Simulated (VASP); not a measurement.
SiSe3, 12 atoms in the cell. The structure is hexagonal, space group P6/mmm (No. 191). The conventional cell has a = 10.535 Å, b = 10.535 Å, c = 4.852 Å, α = 90.00°, β = 90.00°, γ = 120.00°. Si (site symmetry mmm) has 6 Se at 2.43 to 2.63 Å within 3.2 Å. Within 3.2 Å of Se (site symmetry mmm) lie 2 Si at 2.43 Å. Se (site symmetry mm2) has 2 Si at 2.63 Å and 6 Se at 2.66 to 3.58 Å within 3.6 Å. The cell was generated, and may not be a known phase.

| Property | Result |
| --- | --- |
| Program | VASP 6.6.1 |
| Task | single point |
| Functional | PBE |
| Potentials or basis | VASP PAW PBE potentials, release 64 (Si, Se) |
| Cutoff | 520 eV |
| k mesh | 3 × 3 × 4 |
| Occupations | gaussian, width 0.1 eV |
| Spin | no spin polarisation |
| Dipole correction | no |
| Further INCAR settings | ALGO = Normal; EDIFF = 1e-06; NBANDS = 45 |

Potentials or basis: VASP PAW PBE potentials, release 64 (Si, Se).

Command:

```sh
$ cat potpaw_PBE.64/Si/POTCAR potpaw_PBE.64/Se/POTCAR > POTCAR
$ mpirun -np 1 vasp_std > vasp.out
```

Hardware: 1 thread of Intel(R) Xeon(R) Platinum 8488C (Sapphire Rapids) (shared host).

Q: Estimate the wall time of this run.

A: Wall time 6.3 min on 1 thread of Intel(R) Xeon(R) Platinum 8488C (Sapphire Rapids), on a shared host, peak memory 0.55 GiB. Counts: scf iterations 16, k points 9.
